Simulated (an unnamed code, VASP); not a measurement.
# C in VASP and in the unnamed code

The input INCAR:

```
SYSTEM = C
PREC     = Accurate       ! precision mode
ENCUT    = 520            ! plane-wave cutoff, eV
EDIFF    = 1E-7           ! SCF threshold, eV
ISMEAR   = 0              ! smearing method
SIGMA    = 0.05           ! smearing width, eV
LREAL    = .FALSE.        ! projectors in reciprocal space
LASPH    = .TRUE.         ! aspherical terms in the spheres
NELM     = 80             ! most SCF steps
ALGO     = Normal         ! electronic algorithm
ISIF     = 2              ! what is computed and relaxed
LWAVE    = .FALSE.        ! write WAVECAR
LCHARG   = .FALSE.        ! write CHGCAR
GGA      = PE             ! functional
IVDW     = 12             ! dispersion correction
NBANDS   = 11             ! bands
```

File KPOINTS:

```
Automatic mesh
0
G
  15 15 15
  0 0 0
```

Contents of POSCAR:

```
C
1.0
    1.2324809262      0.7115731945      3.3609366220
   -1.2324809262      0.7115731945      3.3609366220
    0.0000000000     -1.4231463891      3.3609366220
C
2
Direct
    0.1619642266      0.1619642266      0.2041243307
    0.8380357734      0.8380357734      0.7958756693
```

Input for the unnamed code:

```yaml
crystal:
  lattice:
    - [1.2324809262, 0.7115731945, 3.360936622]
    - [-1.2324809262, 0.7115731945, 3.360936622]
    - [0.0, -1.4231463891, 3.360936622]
  atoms:
    - { symbol: C, position: [0.1619642266, 0.1619642266, 0.2041243307] }
    - { symbol: C, position: [0.8380357734, 0.8380357734, 0.7958756693] }
basis:
  ecutwfc: 520.0
kpoints:
  mp_grid: { grid: [15, 15, 15] }
hamiltonian:
  xc: pbe
  pseudopotentials: { kind: paw, paw: { folder: soft_1 } }
  dispersion: d3bj
scf:
  occupations: { method: gaussian, width: 0.05 }
output:
  forces: true
  stress: true
  eigenvalues: true
```

Change from the starting cell: mode 4 frozen in at +0.095 Å and mode 6 at -0.060 Å (largest displacements).

Alike in both runs: task single point; functional PBE; dispersion D3(BJ); k mesh 15 × 15 × 15; occupations gaussian, width 0.05 eV; no spin polarisation.

|  | VASP | unnamed code |
| --- | --- | --- |
| version | VASP 6.6.1 | unnamed code |
| potentials or method | VASP PAW PBE potentials, release 64 (C) | scalar-relativistic, plane waves, PAW |
| plane-wave cutoff (eV) | 520 | 520 |
| valence electrons in the cell | 8 | 8 |

|  | VASP | unnamed code | unnamed code less VASP |
| --- | --- | --- | --- |
| gap on the k mesh at the Fermi level (eV) | 0.04 | 0.04 | +0.004 |
| least direct gap on the mesh (eV) | 0.54 | 0.54 | +0.001 |
| pressure (GPa) | 5.4 | 5.0 | -0.37 |
| traceless stress, the component that is largest in VASP (GPa) | 17.90 | 17.48 | -0.425 |
| rms of the force components (eV/Å) | 4.307 | 4.299 | -0.0080 |

Atom by atom the forces differ by 0.013 eV/Å (rms over components).

Time and hardware:

|  | VASP | unnamed code |
| --- | --- | --- |
| wall time | not given | 5.2 s |
| run on | 1 core | 1 thread |
| processor | Intel Xeon 6975P-C (Granite Rapids) | AMD EPYC 9R45 (Zen 5) |
| launch command | `mpirun -np 1 vasp_std > vasp.out` | `dft run input.yaml --threads 1 --pin off --max-ram 2048MiB --backend cpu --events-out ev --progress --plain --runs-dir out` |

Each time is that of a single run on a host shared with other jobs, which can slow it. A run may also have computed things that aren't shown. The unnamed code was a development build.
